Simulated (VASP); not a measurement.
Crystal: Na2Pd2Se3.

```
Na Pd Se
1.0
     4.42140    0.00000    0.00000
    -2.21070    3.82904    0.00000
     0.00000    0.00000    8.92696
Na Pd Se
2 2 3
Direct
  0.00000 0.00000 0.38020
  0.00000 0.00000 0.61980
  0.33333 0.66667 0.50000
  0.66667 0.33333 0.50000
  0.33333 0.66667 0.00000
  0.66667 0.33333 0.00000
  0.00000 0.00000 0.00000
```

The cell was generated, and may not be a known phase.

```yaml
Program: VASP 6.6.1
Task: relaxation of cell and atoms
Functional: PBE
Potentials_or_basis: VASP PAW PBE potentials, release 64 (Na_pv, Pd, Se)
Cutoff: 500 eV
k_mesh: 3 × 3 × 2
Occupations: gaussian, width 0.15 eV
Spin: no spin polarisation
```

At the start: pressure 16.0 GPa; volume 21.59 Å³/atom.

Problem. How do energy, volume and symmetry change on relaxing?

Solution. Over 12 steps the energy falls by 397.0 meV/atom and the volume is 25.78 Å³/atom (+19.4 %); space group P6/mmm (No. 191, to 0.1 Å) before and after.

Step by step:
```csv
step,energy change (eV),largest force (eV/Å),pressure (GPa),volume (Å³)
1,0.0000,3.2517,15.96,151.13
2,-1.6336,1.3219,-4.11,202.73
3,-1.8939,1.7275,-0.73,184.46
4,-2.2040,1.2702,-0.47,184.51
5,-2.5989,0.5404,0.53,184.35
6,-2.6329,0.3745,1.00,184.21
7,-2.6970,0.2458,-1.26,191.12
8,-2.6981,0.2619,-1.01,190.25
9,-2.7468,0.1791,-0.82,186.74
10,-2.7760,0.0176,-0.41,181.79
11,-2.7735,0.0098,0.63,178.65
12,-2.7792,0.0058,0.02,180.45
```

Final structure:
```yaml
crystal:
  lattice:
    - [4.72372, 0.00000, 0.00000]
    - [-2.36186, 4.09086, 0.00000]
    - [0.00000, 0.00000, 9.33794]
  atoms:
    - { symbol: Na, position: [0.00000, 0.00000, 0.30812] }
    - { symbol: Na, position: [0.00000, 0.00000, 0.69188] }
    - { symbol: Pd, position: [0.33333, 0.66667, 0.50000] }
    - { symbol: Pd, position: [0.66667, 0.33333, 0.50000] }
    - { symbol: Se, position: [0.33333, 0.66667, 0.00000] }
    - { symbol: Se, position: [0.66667, 0.33333, 0.00000] }
    - { symbol: Se, position: [0.00000, 0.00000, 0.00000] }
```

Caveat: the k points lie up to 0.51 Å⁻¹ apart in the final cell; the volume moved by over 15 % at a fixed basis, so the end points are rough.

Run time: the PBE cell relaxation behind this (7 atoms in its input) took 7.9 min (wall time) on one MPI rank of Intel Xeon 8481C. The command was `mpirun -np 1 vasp_std > vasp.out`. The host was shared with other jobs.
